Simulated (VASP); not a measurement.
Input of a VASP 6.6.1 run:

File INCAR:

```
SYSTEM = HfCl4F
  ALGO = Normal
  EDIFF = 1E-6
  ENCUT = 600
  GGA = PE
  GGA_COMPAT = .False.
  ISIF = 2
  ISMEAR = 0
  LASPH = .True.
  LCHARG = .True.
  LELF = .True.
  LREAL = .False.
  LVHAR = .True.
  LWAVE = .False.
  NBANDS = 32
  NELM = 120
  PREC = Accurate
  SIGMA = 0.1
```

The input KPOINTS:

```
k-points
0
Gamma
  8 8 8
  0 0 0
```

POSCAR

```
HfCl4F
1.0
    0.0000000000      3.8640519596      3.8640519596
    3.8640519596      0.0000000000      3.8640519596
    3.8640519596      3.8640519596      0.0000000000
Hf Cl F
1 4 1
Direct
    0.7500000000      0.7500000000      0.7500000000
    0.6248362665      0.1250545778      0.1250545778
    0.1250545778      0.1250545778      0.1250545778
    0.1250545778      0.6248362665      0.1250545778
    0.1250545778      0.1250545778      0.6248362665
    0.5000000000      0.5000000000      0.5000000000
```

Potentials or basis: VASP PAW PBE potentials, release 64 (Hf_pv, Cl, F).

Launch:

```bash
$ cat potpaw_PBE.64/Hf_pv/POTCAR potpaw_PBE.64/Cl/POTCAR potpaw_PBE.64/F/POTCAR > POTCAR
$ mpirun -np 1 vasp_std > vasp.out
```

(1) Predict the largest force.

(2) What does it give for the pressure?

Answers

(1) 0.012 eV/Å.

(2) -0.3 GPa.

Caveat: an odd number of electrons without spin polarisation forces a metal; a magnetic or distorted state may lie lower.

Timing: the PBE single point behind this (6 atoms in its input) took 3.7 min (wall time) on one MPI rank of Intel Xeon 8481C. The host was shared with other jobs, which can slow a run.
